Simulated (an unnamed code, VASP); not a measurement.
## Ta2N in VASP and in the unnamed code

INCAR

```
PREC = Accurate ; ENCUT = 520
EDIFF = 1E-6 ; ISMEAR = 0
SIGMA = 0.15 ; LREAL = F
LASPH = T ; NELM = 60
ALGO = Normal ; ISIF = 2
LWAVE = F ; LCHARG = F
GGA = CA ; NBANDS = 50
```

KPOINTS

```
regular mesh
0
Gamma
  9 9 8
```

File POSCAR:

```
Ta2N
1.0
    5.2288597096      0.0000000000      0.0000000000
   -2.6144298548      4.5283253413      0.0000000000
    0.0000000000      0.0000000000      4.8835331142
Ta N
6 3
Direct
    0.6788818548      0.6788818548      0.7526041962
    0.0000000000      0.3211181452      0.7526041962
    0.3211181452      0.0000000000      0.7526041962
    0.3211181452      0.3211181452      0.2473958038
    0.0000000000      0.6788818548      0.2473958038
    0.6788818548      0.0000000000      0.2473958038
    0.6666666667      0.3333333333      0.5000000000
    0.3333333333      0.6666666667      0.5000000000
    0.0000000000      0.0000000000      0.0000000000
```

Input for the unnamed code:

```yaml
crystal:
  lattice:
    - [5.2288597096, 0.0, 0.0]
    - [-2.6144298548, 4.5283253413, 0.0]
    - [0.0, 0.0, 4.8835331142]
  atoms:
    - { symbol: Ta, position: [0.6788818548, 0.6788818548, 0.7526041962] }
    - { symbol: Ta, position: [0.0, 0.3211181452, 0.7526041962] }
    - { symbol: Ta, position: [0.3211181452, 0.0, 0.7526041962] }
    - { symbol: Ta, position: [0.3211181452, 0.3211181452, 0.2473958038] }
    - { symbol: Ta, position: [0.0, 0.6788818548, 0.2473958038] }
    - { symbol: Ta, position: [0.6788818548, 0.0, 0.2473958038] }
    - { symbol: "N", position: [0.6666666667, 0.3333333333, 0.5] }
    - { symbol: "N", position: [0.3333333333, 0.6666666667, 0.5] }
    - { symbol: "N", position: [0.0, 0.0, 0.0] }
basis:
  ecutwfc: 520.0
kpoints:
  mp_grid: { grid: [9, 9, 8] }
hamiltonian:
  xc: lda
  pseudopotentials: { kind: paw, paw: { folder: soft_1 } }
scf:
  occupations: { method: gaussian, width: 0.15 }
output:
  forces: true
  stress: true
  eigenvalues: true
```

Alike in both runs: task single point; functional LDA; k mesh 9 × 9 × 8; occupations gaussian, width 0.15 eV; no spin polarisation.

|  | VASP | unnamed code |
| --- | --- | --- |
| version | VASP 6.6.1 | unnamed code |
| potentials or method | VASP PAW LDA potentials, release 64 (Ta_pv, N), cutoff 520 eV | scalar-relativistic, plane waves, PAW |
| valence electrons in the cell | 81 | 93 |

VASP gave:

```
gap on the k mesh at the Fermi level (eV)                     : none
pressure (GPa)                                                : 3.3
traceless stress, the component that is largest in VASP (GPa) : -0.91
rms of the force components (eV/Å)                            : 0.915
```

Question: What did the unnamed code give for the same quantities?

Answer: gap on the k mesh at the Fermi level (eV): none; pressure (GPa): 1.7; traceless stress, the component that is largest in VASP (GPa): -0.93; rms of the force components (eV/Å): 0.905.

LDA's correlation is that of Perdew and Zunger in VASP and of Perdew and Wang (1992) in the unnamed code. Atom by atom the forces differ by 0.011 eV/Å (rms over components). A gap of «none» marks a metal or a gap that the smearing closes. VASP's potentials hold 81 valence electrons a cell and the unnamed code's 93, so a difference there can come from the potentials and not from the codes.

Spin-orbit coupling is off throughout.

How long it took:

|  | VASP | unnamed code |
| --- | --- | --- |
| wall time | not given | 8.8 s |
| run on | 1 core | 4 threads |
| processor | Intel Xeon 6975P-C (Granite Rapids) | AMD EPYC 7R43 (Zen 3) |
| launch command | `mpirun -np 1 vasp_std > vasp.out` | `dft run input.yaml --threads 4 --pin off --max-ram 8192MiB --backend cpu --events-out ev --progress --plain --runs-dir out` |

Each run was timed once on a shared host, so it is rough. A run may also have computed things that aren't shown. The unnamed code was a development build.
